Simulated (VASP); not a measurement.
# Zn (Im-3m) in VASP: single point with LDA

Aim: the single point of Zn with LDA.

All numbers are computed with VASP 6.6.1; they aren't measurements. Logs are shortened: lines on timing, memory, paths and dates and some standing lists are left out, and cuts for length are marked.

### 1 The cell of the first run

It takes space group Im-3m (No. 229, cubic). The conventional cell has a = 3.138 Å, b = 3.138 Å, c = 3.138 Å, α = 90.00°, β = 90.00°, γ = 90.00°. Within 3.6 Å of Zn (site symmetry m-3m) lie 14 Zn at 2.72 to 3.14 Å.

This isn't the form of Zn at room conditions, which is hcp.

### 2 Single point, LDA

Contents of INCAR:

```
  PREC = Accurate
  ENCUT = 500
  EDIFF = 1E-6
  ISMEAR = -1
  SIGMA = 0.05
  LREAL = F
  LASPH = T
  NELM = 120
  ALGO = Normal
  ISIF = 2
  LWAVE = F
  LCHARG = F
  NBANDS = 12
  GGA_COMPAT = F
```

Contents of KPOINTS:

```
Automatic mesh
0
Gamma
  18 18 18
```

Contents of POSCAR:

```
Zn
1.0
   -1.5690370000      1.5690370000      1.5690370000
    1.5690370000     -1.5690370000      1.5690370000
    1.5690370000      1.5690370000     -1.5690370000
Zn
1
Direct
    0.0000000000      0.0000000000      0.0000000000
```

Potentials or basis: VASP PAW LDA potentials, release 64 (Zn).

Command:

```bash
> cat potpaw_LDA.64/Zn/POTCAR > POTCAR
> mpirun -np 1 vasp_std > vasp.out
```

OUTCAR:

```text
PREC = Accurate
   ENCUT = 500
   EDIFF = 1E-6
   ISMEAR = -1
   LREAL = F
   LASPH = T
   NELM = 120
   ISIF = 2

 ion  position               nearest neighbor table
   1  0.000  0.000  0.000-

  LATTYP: Found a body centered cubic cell.
 ALAT       =     3.1380740000

  Lattice vectors:

 A1 = (  -1.5690370000,   1.5690370000,   1.5690370000)
 A2 = (   1.5690370000,  -1.5690370000,   1.5690370000)
 A3 = (   1.5690370000,   1.5690370000,  -1.5690370000)

Analysis of symmetry for initial positions (statically):
=====================================================================
 Subroutine PRICEL returns:
 Original cell was already a primitive cell.

 Routine SETGRP: Setting up the symmetry group for a
 body centered cubic supercell.

 Subroutine GETGRP returns: Found 48 space group operations
 (whereof 48 operations were pure point group operations)
 out of a pool of 48 trial point group operations.

The static configuration has the point symmetry O_h .

Analysis of symmetry for dynamics (positions and initial velocities):
=====================================================================
 Subroutine PRICEL returns:
 Original cell was already a primitive cell.

 Routine SETGRP: Setting up the symmetry group for a
 body centered cubic supercell.

 Subroutine GETGRP returns: Found 48 space group operations
 (whereof 48 operations were pure point group operations)
 out of a pool of 48 trial point group operations.

The dynamic configuration has the point symmetry O_h .

 Subroutine INISYM returns: Found 48 space group operations
 (whereof 48 operations are pure point group operations),
 and found     1 'primitive' translations

----------------------------------------------------------------------------------------

                                     Primitive cell

  volume of cell :      15.4511

  direct lattice vectors                    reciprocal lattice vectors
    -1.569037000  1.569037000  1.569037000     0.000000000  0.318666800  0.318666800
     1.569037000 -1.569037000  1.569037000     0.318666800  0.000000000  0.318666800
     1.569037000  1.569037000 -1.569037000     0.318666800  0.318666800  0.000000000

  length of vectors
     2.717651803  2.717651803  2.717651803     0.450662911  0.450662911  0.450662911

  position of ions in fractional coordinates (direct lattice)
     0.000000000  0.000000000  0.000000000

  ion indices of the primitive-cell ions
   primitive index   ion index
                 1           1

----------------------------------------------------------------------------------------

 KPOINTS: Automatic mesh

Automatic generation of k-mesh.
 Grid dimensions read from file:
 generate k-points for:   18   18   18

 Generating k-lattice:

  Cartesian coordinates                     Fractional coordinates (reciprocal lattice)
     0.000000000  0.017703711  0.017703711     0.055555556  0.000000000  0.000000000
     0.017703711  0.000000000  0.017703711     0.000000000  0.055555556  0.000000000
     0.017703711  0.017703711  0.000000000     0.000000000  0.000000000  0.055555556

  Length of vectors
     0.025036828  0.025036828  0.025036828

  Shift w.r.t. Gamma in fractional coordinates (k-lattice)
     0.000000000  0.000000000  0.000000000

 Subroutine IBZKPT returns following result:
 ===========================================

 Found    195 irreducible k-points:

 Following reciprocal coordinates:
            Coordinates               Weight
  0.000000  0.000000  0.000000      1.000000
  0.055556  0.000000  0.000000     12.000000
  0.111111  0.000000  0.000000     12.000000
  0.166667  0.000000  0.000000     12.000000
  0.222222  0.000000  0.000000     12.000000
  0.277778  0.000000  0.000000     12.000000
[... 16 lines left out ...]
  0.333333  0.111111  0.000000     48.000000
  0.388889  0.111111  0.000000     48.000000
 [... further k-points ...]
   k-points           NKPTS =    195   k-points in BZ     NKDIM =    195   number of bands    NBANDS=     12
   number of dos      NEDOS =    301   number of ions     NIONS =      1
   total plane-waves  NPLWV =   8000
   dimension x,y,z NGX =    20 NGY =   20 NGZ =   20
   dimension x,y,z NGXF=    40 NGYF=   40 NGZF=   40
   ions per type =               1
   NGX,Y,Z   is equivalent  to a cutoff of  12.23, 12.23, 12.23 a.u.
   NGXF,Y,Z  is equivalent  to a cutoff of  24.47, 24.47, 24.47 a.u.
 SYSTEM =  unknown system
   PREC   = accura    normal or accurate (medium, high low for compatibility)
   ISTART =      0    job   : 0-new  1-cont  2-samecut
   ICHARG =      2    charge: 1-file 2-atom 10-const
   ISPIN  =      1    spin polarized calculation?
   LNONCOLLINEAR =      F non collinear calculations
   LSORBIT =      F    spin-orbit coupling
   LASPH  =      T    aspherical Exc in radial PAW
   ENCUT  =  500.0 eV  36.75 Ry    6.06 a.u.   4.95  4.95  4.95*2*pi/ulx,y,z
   NELM   =    120;   NELMIN=  2; NELMDL= -5     # of ELM steps
   EDIFF  = 0.1E-05   stopping-criterion for ELM
   LREAL  =      F    real-space projection
   EDIFFG = 0.1E-04   stopping-criterion for IOM
   NSW    =      0    number of steps for IOM
   IBRION =     -1    ionic relax: 0-MD 1-quasi-New 2-CG
   NFREE  =      0    steps in history (QN), initial steepest desc. (CG)
   ISIF   =      2    stress and relaxation
   ISYM   =      2    0-nonsym 1-usesym 2-fastsym
   POTIM  = 0.5000    time-step for ionic-motion
   TEBEG  =    0.0;   TEEND  =   0.0 temperature during run
   PSTRESS=    0.0 pullay stress
   NELECT =      12.0000    total number of electrons
   NUPDOWN=      -1.0000    fix difference up-down
   EMIN   =  10.00;   EMAX   =-10.00  energy-range for DOS
   EFERMI =   0.00;   METHOD = LEGACY
   ISMEAR =    -1;   SIGMA  =   0.05  broadening in eV -4-tet -1-fermi 0-gaus
   EFERMI_NEDOS =   21; number of points for ismear=-14 and -15
   IALGO  =     38    algorithm
   IMIX   =      4    mixing-type and parameters
     AMIX     =   0.40;   BMIX     =  1.00
     AMIX_MAG =   1.60;   BMIX_MAG =  1.00
  volume/ion in A,a.u.               =      15.45       104.27
  Fermi-wavevector in a.u.,A,eV,Ry     =   1.504811  2.843681 30.809811  2.264457
  Thomas-Fermi vector in A             =   2.615742
   LORBIT       =      0    0 simple, 1 ext, 2 COOP (PROOUT), +10 PAW based schemes
   GGA     = CA    functional components
   LHFCALC =     F    Hartree Fock is set to
   AEXX    =    0.0000 exact exchange contribution
   IVDW    =     0    specifies the selected vdW correction
   LEPSILON=     F    determine dielectric tensor
   LRPA    =     F    only Hartree local field effects (RPA)
 non-spin polarized calculation
  energy-cutoff  :      500.00
  volume of cell :       15.45
 maximum number of plane-waves:       405
   NGX =  9   NGY =  9   NGZ =  9

 number of electron      12.0000023 magnetization

 Free energy of the ion-electron system (eV)
  ---------------------------------------------------
  ext. energy  EPLUGINS =         0.00000000
  ---------------------------------------------------
  free energy    TOTEN  =        -1.72868825 eV

  energy without entropy =       -1.72628819  energy(sigma->0) =       -1.72748822

 E-fermi :   2.8116     XC(G=0): -11.8163

 val. band max:        2.7676099098   @ k =   0.3333   0.2222   0.1111
 cond. band min:       2.8364394351   @ k =   0.5000   0.5000   0.2222
 fundamental gap:      0.0688295253
 Fermi energy:         2.8115998199

 k-point     1 :       0.0000    0.0000    0.0000
  band No.  band energies     occupation
      1      -7.4872      2.00000
      2      -4.9809      2.00000
      3      -4.9809      2.00000
      4      -4.9809      2.00000
      5      -4.4774      2.00000
      6      -4.4774      2.00000
      7      21.5748      0.00000
      8      21.5748      0.00000
      9      21.5748      0.00000
     10      23.6936      0.00000
     11      23.6936      0.00000
     12      23.6936      0.00000

 k-point     2 :       0.0556    0.0000    0.0000
  band No.  band energies     occupation
      1      -7.3898      2.00000
      2      -4.9900      2.00000
      3      -4.9787      2.00000
      4      -4.9579      2.00000
      5      -4.4861      2.00000
      6      -4.4769      2.00000
      7      20.2530      0.00000
      8      20.8581      0.00000
      9      21.1909      0.00000
     10      22.6315      0.00000
     11      22.8672      0.00000
     12      23.4213      0.00000

 k-point     3 :       0.1111    0.0000    0.0000
  band No.  band energies     occupation
      1      -7.1021      2.00000
      2      -5.0161      2.00000
      3      -4.9705      2.00000
      4      -4.8911      2.00000
      5      -4.5080      2.00000
      6      -4.4752      2.00000
      7      17.5881      0.00000
      8      19.5474      0.00000
      9      20.2090      0.00000
     10      21.7644      0.00000
     11      21.8993      0.00000
     12      23.4746      0.00000
[... 286 lines left out ...]
 k-point    23 :       0.3333    0.1111    0.0000
  band No.  band energies     occupation
      1      -5.4837      2.00000
      2      -5.2177      2.00000
      3      -4.5537      2.00000
      4      -4.5099      2.00000
      5      -4.3453      2.00000
      6      -1.8617      2.00000
      7       5.2919      0.00000
      8      11.8648      0.00000
      9      14.9189      0.00000
     10      19.9665      0.00000
     11      22.7585      0.00000
     12      26.0898      0.00000

 k-point    24 :       0.3889    0.1111    0.0000
  band No.  band energies     occupation
      1      -5.5107      2.00000
      2      -5.2418      2.00000
      3      -4.5278      2.00000
      4      -4.5004      2.00000
      5      -4.2709      2.00000
      6      -0.4553      2.00000
      7       3.3066      0.00010
      8      11.5430      0.00000
      9      14.6088      0.00000
     10      19.7644      0.00000
     11      22.6130      0.00000
     12      27.3310      0.00000

 [... further k-points ...]

------------------------ aborting loop because EDIFF is reached ----------------------------------------

  FORCE on cell =-STRESS in cart. coord.  units (eV):
  Direction    XX          YY          ZZ          XY          YZ          ZX
  --------------------------------------------------------------------------------------
  -------------------------------------------------------------------------------------
  Total       -0.7659679     -0.7659679     -0.7659679      0.0000000      0.0000000     -0.0000000
  in kB      -79.4258009    -79.4258009    -79.4258009      0.0000000      0.0000000     -0.0000000
  external PRESSURE =     -79.4258009 kB  Pullay stress =       0.0000000 kB

 VOLUME and BASIS-vectors are now :
 -----------------------------------------------------------------------------
  energy-cutoff  :      500.00
  volume of cell :       15.45
      direct lattice vectors                 reciprocal lattice vectors
    -1.569037000  1.569037000  1.569037000     0.000000000  0.318666800  0.318666800
     1.569037000 -1.569037000  1.569037000     0.318666800  0.000000000  0.318666800
     1.569037000  1.569037000 -1.569037000     0.318666800  0.318666800  0.000000000

 POSITION                                       TOTAL-FORCE (eV/Angst)
 -----------------------------------------------------------------------------------
      0.00000      0.00000      0.00000         0.000000      0.000000     -0.000000
 -----------------------------------------------------------------------------------
    total drift:                                0.000000      0.000000      0.000000

  FREE ENERGIE OF THE ION-ELECTRON SYSTEM (eV)
  ---------------------------------------------------
  free  energy   TOTEN  =        -1.7286882497 eV

  energy  without entropy=       -1.7262881902  energy(sigma->0) =       -1.72748822
```

It took 29 s on 1 thread of Intel Xeon 8481C, shared host; peak memory 0.14 GiB.

Results:

| Property | Result |
| --- | --- |
| Free energy | -1.7287 eV |
| Pressure | -7.9 GPa |
| Band gap on the k mesh | zero (bands 6 and 7 overlap by 5.18 eV) |

Caveat: the cell stands under tension.

The gap in the log of VASP goes by the Fermi energy; the results here count the filled bands.